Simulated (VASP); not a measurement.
# Ga14GeN16 (a cell with a defect) in VASP: single point with PBE

Aim: the single point of Ga14GeN16 (a cell with a defect) with PBE.

All numbers are computed with VASP 6.6.1; they aren't measurements. Logs are shortened: lines on timing, memory, paths and dates and some standing lists are left out, and cuts for length are marked.

## 1. The cell of the first run

The cell holds a defect, 31 atoms: a = 6.437 Å, b = 6.437 Å, c = 10.487 Å, α = 90.00°, β = 90.00°, γ = 120.00°.

## 2. Single point, PBE, collinear spin

Contents of INCAR:

```
SYSTEM = Ga14GeN16
PREC     = Accurate       ! precision mode
ENCUT    = 520            ! plane-wave cutoff, eV
EDIFF    = 1E-6           ! SCF threshold, eV
ISMEAR   = 0              ! smearing method
SIGMA    = 0.01           ! smearing width, eV
LREAL    = Auto         
LASPH    = .True.         ! aspherical terms in the spheres
NELM     = 200            ! most SCF steps
ALGO     = Normal         ! electronic algorithm
ISIF     = 2              ! what is computed and relaxed
LWAVE    = .False.        ! write WAVECAR
LCHARG   = .False.        ! write CHGCAR
ISPIN    = 2              ! spin polarisation
MAGMOM   = 0 0 0 0 0 0 0 0 0 0 0 0 0 0 0 0.23 0.01 0.02 0 0 0 0 0 0.52 0 0.03 0.43 0.43 0.01 0.02 0 ! initial moments
LORBIT   = 11             ! projections on sites
NUPDOWN  = 2.0            ! fixed moment
GGA      = PE             ! functional
NBANDS   = 163            ! bands
GGA_COMPAT= .False.
```

Contents of KPOINTS:

```
Automatic mesh
0
Gamma
  1 1 1
  0.25 0.25 0.25
```

Contents of POSCAR:

```
Ga14GeN16
1.0
    6.4372426900      0.0000000000      0.0000000000
   -3.2186213500      5.5748157000      0.0000000000
    0.0000000000      0.0000000000     10.4870679900
Ge Ga N
1 14 16
Direct
    0.3333333300      0.1666666700      0.2495684300
    0.1666666700      0.3333333300      0.4995684300
    0.3333333300      0.1666666700      0.7495684300
    0.1666666700      0.3333333300      0.9995684300
    0.3333333300      0.6666666700      0.2495684300
    0.1666666700      0.8333333300      0.4995684300
    0.3333333300      0.6666666700      0.7495684300
    0.1666666700      0.8333333300      0.9995684300
    0.8333333300      0.1666666700      0.2495684300
    0.8333333300      0.1666666700      0.7495684300
    0.6666666700      0.3333333300      0.9995684300
    0.8333333300      0.6666666700      0.2495684300
    0.6666666700      0.8333333300      0.4995684300
    0.8333333300      0.6666666700      0.7495684300
    0.6666666700      0.8333333300      0.9995684300
    0.3333333300      0.1666666700      0.4379315700
    0.1666666700      0.3333333300      0.1879315700
    0.3333333300      0.1666666700      0.9379315700
    0.1666666700      0.3333333300      0.6879315700
    0.3333333300      0.6666666700      0.4379315700
    0.1666666700      0.8333333300      0.1879315700
    0.3333333300      0.6666666700      0.9379315700
    0.1666666700      0.8333333300      0.6879315700
    0.8333333300      0.1666666700      0.4379315700
    0.6666666700      0.3333333300      0.1879315700
    0.8333333300      0.1666666700      0.9379315700
    0.6666666700      0.3333333300      0.6879315700
    0.8333333300      0.6666666700      0.4379315700
    0.6666666700      0.8333333300      0.1879315700
    0.8333333300      0.6666666700      0.9379315700
    0.6666666700      0.8333333300      0.6879315700
```

Potentials or basis: VASP PAW PBE potentials, release 64 (Ge_d, Ga_d, N).

On the command line:

```bash
> cat potpaw_PBE.64/Ge_d/POTCAR potpaw_PBE.64/Ga_d/POTCAR potpaw_PBE.64/N/POTCAR > POTCAR
> mpirun -np 1 vasp_std > vasp.out
```

OUTCAR:

```text
SYSTEM = Ga14GeN16
   PREC = Accurate
   ENCUT = 520
   EDIFF = 1E-6
   ISMEAR = 0
   LREAL = Auto
   LASPH = .True.
   NELM = 200
   ISIF = 2
   ISPIN = 2
   LORBIT = 11
   NUPDOWN = 2.0
   GGA = PE

 ion  position               nearest neighbor table
   1  0.333  0.167  0.250-  17 1.97  25 1.97  21 1.97  16 1.98
   2  0.167  0.333  0.500-  16 1.97  24 1.97  20 1.97  19 1.98
   3  0.333  0.167  0.750-  19 1.97  27 1.97  23 1.97  18 1.98
   4  0.167  0.333  1.000-  18 1.97  26 1.97  22 1.97  17 1.98
   5  0.333  0.667  0.250-  21 1.97  29 1.97  17 1.97  20 1.98
   6  0.167  0.833  0.500-  20 1.97  28 1.97  16 1.97  23 1.98
   7  0.333  0.667  0.750-  23 1.97  31 1.97  19 1.97  22 1.98
   8  0.167  0.833  1.000-  22 1.97  30 1.97  18 1.97  21 1.98
   9  0.833  0.167  0.250-  25 1.97  17 1.97  29 1.97  24 1.98
  10  0.833  0.167  0.750-  27 1.97  19 1.97  31 1.97  26 1.98
  11  0.667  0.333  1.000-  26 1.97  18 1.97  30 1.97  25 1.98
  12  0.833  0.667  0.250-  29 1.97  21 1.97  25 1.97  28 1.98
  13  0.667  0.833  0.500-  28 1.97  20 1.97  24 1.97  31 1.98
  14  0.833  0.667  0.750-  31 1.97  23 1.97  27 1.97  30 1.98
  15  0.667  0.833  1.000-  30 1.97  22 1.97  26 1.97  29 1.98
  16  0.333  0.167  0.438-   2 1.97   6 1.97   1 1.98
  17  0.167  0.333  0.188-   1 1.97   9 1.97   5 1.97   4 1.98
  18  0.333  0.167  0.938-   4 1.97  11 1.97   8 1.97   3 1.98
  19  0.167  0.333  0.688-   3 1.97  10 1.97   7 1.97   2 1.98
  20  0.333  0.667  0.438-   6 1.97  13 1.97   2 1.97   5 1.98
  21  0.167  0.833  0.188-   5 1.97  12 1.97   1 1.97   8 1.98
  22  0.333  0.667  0.938-   8 1.97  15 1.97   4 1.97   7 1.98
  23  0.167  0.833  0.688-   7 1.97  14 1.97   3 1.97   6 1.98
  24  0.833  0.167  0.438-   2 1.97  13 1.97   9 1.98
  25  0.667  0.333  0.188-   9 1.97   1 1.97  12 1.97  11 1.98
  26  0.833  0.167  0.938-  11 1.97   4 1.97  15 1.97  10 1.98
  27  0.667  0.333  0.688-  10 1.97   3 1.97  14 1.97
  28  0.833  0.667  0.438-  13 1.97   6 1.97  12 1.98
  29  0.667  0.833  0.188-  12 1.97   5 1.97   9 1.97  15 1.98
  30  0.833  0.667  0.938-  15 1.97   8 1.97  11 1.97  14 1.98
  31  0.667  0.833  0.688-  14 1.97   7 1.97  10 1.97  13 1.98

  LATTYP: Found a hexagonal cell.
 ALAT       =     6.4372426900
 C/A-ratio  =     1.6291242221

  Lattice vectors:

 A1 = (   6.4372426900,   0.0000000000,   0.0000000000)
 A2 = (  -3.2186213500,   5.5748157000,   0.0000000000)
 A3 = (   0.0000000000,   0.0000000000,  10.4870679900)

Analysis of symmetry for initial positions (statically):
=====================================================================
 Subroutine PRICEL returns:
 Original cell was already a primitive cell.

 Routine SETGRP: Setting up the symmetry group for a
 hexagonal supercell.

 Subroutine GETGRP returns: Found  2 space group operations
 (whereof  2 operations were pure point group operations)
 out of a pool of 24 trial point group operations.

The static configuration has the point symmetry C_1h.

Analysis of symmetry for dynamics (positions and initial velocities):
=====================================================================
 Subroutine PRICEL returns:
 Original cell was already a primitive cell.

 Routine SETGRP: Setting up the symmetry group for a
 hexagonal supercell.

 Subroutine GETGRP returns: Found  2 space group operations
 (whereof  2 operations were pure point group operations)
 out of a pool of 24 trial point group operations.

The dynamic configuration has the point symmetry C_1h.

Analysis of structural, dynamic, and magnetic symmetry:
=====================================================================
 Subroutine PRICEL returns:
 Original cell was already a primitive cell.

 Routine SETGRP: Setting up the symmetry group for a
 hexagonal supercell.

 Subroutine GETGRP returns: Found  1 space group operations
 (whereof  1 operations were pure point group operations)
 out of a pool of 24 trial point group operations.

The overall configuration has the point symmetry C_1 .

 Subroutine INISYM returns: Found  1 space group operations
 (whereof  1 operations are pure point group operations),
 and found     1 'primitive' translations

----------------------------------------------------------------------------------------

[... 113 lines left out ...]
   k-points           NKPTS =      6   k-points in BZ     NKDIM =      6   number of bands    NBANDS=    163
   number of dos      NEDOS =    301   number of ions     NIONS =     31
   total plane-waves  NPLWV = 184320
   dimension x,y,z NGX =    48 NGY =   48 NGZ =   80
   dimension x,y,z NGXF=    96 NGYF=   96 NGZF=  160
   ions per type =               1  14  16
   NGX,Y,Z   is equivalent  to a cutoff of  12.40, 12.40, 12.68 a.u.
   NGXF,Y,Z  is equivalent  to a cutoff of  24.79, 24.79, 25.36 a.u.
 SYSTEM =  Ga14GeN16
   PREC   = accura    normal or accurate (medium, high low for compatibility)
   ISTART =      0    job   : 0-new  1-cont  2-samecut
   ICHARG =      2    charge: 1-file 2-atom 10-const
   ISPIN  =      2    spin polarized calculation?
   LNONCOLLINEAR =      F non collinear calculations
   LSORBIT =      F    spin-orbit coupling
   LASPH  =      T    aspherical Exc in radial PAW
   ENCUT  =  520.0 eV  38.22 Ry    6.18 a.u.  11.97 11.97 19.50*2*pi/ulx,y,z
   NELM   =    200;   NELMIN=  2; NELMDL= -5     # of ELM steps
   EDIFF  = 0.1E-05   stopping-criterion for ELM
   LREAL  =      T    real-space projection
   EDIFFG = 0.1E-04   stopping-criterion for IOM
   NSW    =      0    number of steps for IOM
   IBRION =     -1    ionic relax: 0-MD 1-quasi-New 2-CG
   NFREE  =      0    steps in history (QN), initial steepest desc. (CG)
   ISIF   =      2    stress and relaxation
   ISYM   =      2    0-nonsym 1-usesym 2-fastsym
   POTIM  = 0.5000    time-step for ionic-motion
   TEBEG  =    0.0;   TEEND  =   0.0 temperature during run
   PSTRESS=    0.0 pullay stress
   NELECT =     276.0000    total number of electrons
   NUPDOWN=       2.0000    fix difference up-down
   EMIN   =  10.00;   EMAX   =-10.00  energy-range for DOS
   EFERMI =   0.00;   METHOD = LEGACY
   ISMEAR =     0;   SIGMA  =   0.01  broadening in eV -4-tet -1-fermi 0-gaus
   EFERMI_NEDOS =   21; number of points for ismear=-14 and -15
   IALGO  =     38    algorithm
   IMIX   =      4    mixing-type and parameters
     AMIX     =   0.40;   BMIX     =  1.00
     AMIX_MAG =   1.60;   BMIX_MAG =  1.00
  volume/ion in A,a.u.               =      12.14        81.93
  Fermi-wavevector in a.u.,A,eV,Ry     =   1.476329  2.789857 29.654525  2.179546
  Thomas-Fermi vector in A             =   2.590869
   LORBIT       =     11    0 simple, 1 ext, 2 COOP (PROOUT), +10 PAW based schemes
   GGA     = PE    functional components
   LHFCALC =     F    Hartree Fock is set to
   AEXX    =    0.0000 exact exchange contribution
   IVDW    =     0    specifies the selected vdW correction
   LEPSILON=     F    determine dielectric tensor
   LRPA    =     F    only Hartree local field effects (RPA)
 spin polarized calculation
 Gauss-broadening in eV      SIGMA  =   0.01
  energy-cutoff  :      520.00
  volume of cell :      376.34
 maximum number of plane-waves:     10144
   NGX = 23   NGY = 23   NGZ = 39

 number of electron     275.9999703 magnetization       2.0000067

 Free energy of the ion-electron system (eV)
  ---------------------------------------------------
  ext. energy  EPLUGINS =         0.00000000
  ---------------------------------------------------
  free energy    TOTEN  =      -189.81537857 eV

  energy without entropy =     -189.81537857  energy(sigma->0) =     -189.81537857

 E-fermi :   4.8193     XC(G=0): -11.2868

 val. band max:        4.7195721279   @ k =  -0.2500   0.5000   0.2500
 cond. band min:       5.2883524318   @ k =  -0.2500  -0.2500   0.2500
 fundamental gap:      0.5687803039
 Fermi energy:         4.5827303155

 spin component 1

 k-point     1 :       0.2500    0.2500    0.2500
  band No.  band energies     occupation
      1     -20.0905      1.00000
      2     -20.0867      1.00000
      3     -20.0433      1.00000
      4     -20.0048      1.00000
      5     -19.9989      1.00000
      6     -11.5395      1.00000
[... 907 lines left out ...]
    149      10.3344      0.00000
    150      10.4804      0.00000
 Fermi energy:         4.8192820814

 spin component 2

 k-point     1 :       0.2500    0.2500    0.2500
  band No.  band energies     occupation
      1     -20.0911      1.00000
      2     -20.0857      1.00000
      3     -20.0430      1.00000
      4     -20.0048      1.00000
      5     -19.9982      1.00000
      6     -11.5259      1.00000
[... 907 lines left out ...]
    149      10.3819      0.00000
    150      10.5223      0.00000
 [bands above 150 left out]

------------------------ aborting loop because EDIFF is reached ----------------------------------------

  FORCE on cell =-STRESS in cart. coord.  units (eV):
  Direction    XX          YY          ZZ          XY          YZ          ZX
  --------------------------------------------------------------------------------------
  -------------------------------------------------------------------------------------
  Total       -7.5410539     -7.5875969     -1.6907325      0.0422243      0.1966171      0.3425030
  in kB      -32.1039262    -32.3020698     -7.1978202      0.1797583      0.8370422      1.4581107
  external PRESSURE =     -23.8679387 kB  Pullay stress =       0.0000000 kB

 VOLUME and BASIS-vectors are now :
 -----------------------------------------------------------------------------
  energy-cutoff  :      520.00
  volume of cell :      376.34
      direct lattice vectors                 reciprocal lattice vectors
     6.437242690  0.000000000  0.000000000     0.155346015  0.089689064  0.000000000
    -3.218621350  5.574815700  0.000000000     0.000000000  0.179378127  0.000000000
     0.000000000  0.000000000 10.487067990     0.000000000  0.000000000  0.095355537

 POSITION                                       TOTAL-FORCE (eV/Angst)
 -----------------------------------------------------------------------------------
      1.60931      0.92914      2.61724         0.130109      0.075158      1.895515
      0.00000      1.85827      5.23901        -0.273736      0.117736      0.032857
      1.60931      0.92914      7.86078         0.278709      0.160886     -1.119984
      0.00000      1.85827     10.48254         0.010049      0.044007     -0.813086
     -0.00000      3.71654      2.61724         0.516467      0.298166      1.012373
     -1.60931      4.64568      5.23901        -0.035335     -0.296068      0.032676
[... 23 lines left out ...]
      3.21862      3.71654      9.83615         0.064261     -0.008986      0.614644
      1.60931      4.64568      7.21439         0.002158      0.001244      0.474975
 -----------------------------------------------------------------------------------
    total drift:                                0.000255      0.000279      0.014012

  FREE ENERGIE OF THE ION-ELECTRON SYSTEM (eV)
  ---------------------------------------------------
  free  energy   TOTEN  =      -189.8153785653 eV

  energy  without entropy=     -189.8153785653  energy(sigma->0) =     -189.81537857

 total charge

# of ion       s       p       d       tot
------------------------------------------
    1        1.034   1.139  10.216  12.389
    2        0.790   0.850  10.156  11.796
    3        0.795   0.858  10.157  11.810
    4        0.794   0.862  10.160  11.817
    5        0.790   0.855  10.157  11.802
    6        0.790   0.850  10.156  11.796
[... 23 lines left out ...]
   30        1.237   2.476   0.000   3.713
   31        1.234   2.478   0.000   3.713
--------------------------------------------------
tot         32.049  52.198 152.421 236.668

 magnetization (x)

# of ion       s       p       d       tot
------------------------------------------
    1       -0.001  -0.002   0.003   0.000
    2       -0.006  -0.004   0.008  -0.002
    3       -0.002  -0.001   0.006   0.003
    4       -0.001   0.001   0.001   0.001
    5       -0.000   0.000   0.000   0.000
    6       -0.006  -0.004   0.008  -0.002
[... 23 lines left out ...]
   30        0.001   0.018   0.000   0.019
   31       -0.001  -0.003   0.000  -0.003
--------------------------------------------------
tot          0.026   1.329   0.062   1.418
```

Wall time 27 min (1 thread of AMD EPYC 7R13 (Zen 3), shared host); peak memory 0.83 GiB.

What came out:

* Free energy: -189.8154 eV
* Pressure: -2.4 GPa
* Largest force: 1.964 eV/Å
* Net moment: 2.00 μB per cell
* Site moments: Ge +0.00; Ga -0.00, +0.00 (each value once); N +0.24, +0.00, +0.02, -0.00, +0.38, +0.35, +0.01 (each value once) μB
* Valence electrons inside the program's atomic spheres: Ge 12.39; Ga 11.80, 11.81, 11.82 (each value once); N 3.61, 3.72, 3.71, 3.60 (each value once)

Forces on the atoms (eV/Å):
```
Ge   0.130  0.075  1.896
Ga  -0.274  0.118  0.033
Ga   0.279  0.161 -1.120
Ga   0.010  0.044 -0.813
Ga   0.516  0.298  1.012
Ga  -0.035 -0.296  0.033
Ga   0.027  0.016 -0.604
Ga   0.043 -0.013 -0.813
Ga  -0.259 -0.443  1.461
Ga  -0.287  0.145 -1.155
Ga  -0.017 -0.010 -0.790
Ga  -0.513 -0.003  1.461
Ga  -0.016 -0.010 -0.002
Ga  -0.018 -0.321 -1.155
Ga  -0.039 -0.022 -0.262
N   -0.640 -0.369 -1.820
N    0.761 -0.336 -0.143
N   -0.020 -0.012  0.667
N    0.067 -0.044  0.366
N   -0.042 -0.025 -0.369
N    0.090  0.826 -0.143
N   -0.065 -0.038  0.535
N   -0.005  0.081  0.367
N    0.988 -0.505 -0.609
N   -0.786 -0.454 -0.134
N    0.024  0.060  0.615
N    0.023  0.014  1.388
N    0.056  1.108 -0.609
N   -0.065 -0.037 -0.380
N    0.064 -0.009  0.615
N    0.002  0.001  0.475
```

Stress tensor (GPa, compression positive):
```
-3.21  0.02  0.15
 0.02 -3.23  0.08
 0.15  0.08 -0.72
```

Caveat: the k points lie up to 0.56 Å⁻¹ apart; the total moment is fixed, so each spin has its own Fermi level and the state may be an excited one.
